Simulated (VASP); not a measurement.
# AlAs: single point with PBE

The system is AlAs.

```xyz
2
Lattice="0.0000 2.8389 2.8389 2.8389 0.0000 2.8389 2.8389 2.8389 0.0000" Properties=species:S:1:pos:R:3 pbc="T T T"
Al    0.0000    0.0000    0.0000
As    1.4195    1.4195    1.4195
```

```
Program             : VASP 6.6.1
Task                : single point
Functional          : PBE
Potentials or basis : VASP PAW PBE potentials, release 64 (Al, As)
Cutoff              : 500 eV
k mesh              : 8 × 8 × 8
Occupations         : gaussian, width 0.01 eV
Spin                : no spin polarisation
```

| Quantity | Value |
| --- | --- |
| Pressure | 2.1 GPa |
| Band gap on the k mesh | 1.45 eV (least direct gap 1.99 eV) |

Levels at points of the mesh, in eV from the valence-band top:
| k point | band 1 | band 2 | band 3 | band 4 | band 5 | band 6 | band 7 | band 8 |
| --- | --- | --- | --- | --- | --- | --- | --- | --- |
| (0.00, 0.00, 0.00) | -11.81 | 0.00 | 0.00 | 0.00 | 1.99 | 4.27 | 4.27 | 4.27 |
| (0.50, 0.00, 0.00) | -10.41 | -5.53 | -0.82 | -0.82 | 2.11 | 4.67 | 4.67 | 7.73 |
| (0.50, 0.50, 0.00) | -9.87 | -5.40 | -2.15 | -2.15 | 1.45 | 2.29 | 10.27 | 10.27 |

It took 14 s on 1 thread of Intel(R) Xeon(R) 6975P-C (Granite Rapids), with other jobs on the host, peak memory 0.16 GiB.

A k mesh can miss the band edges.
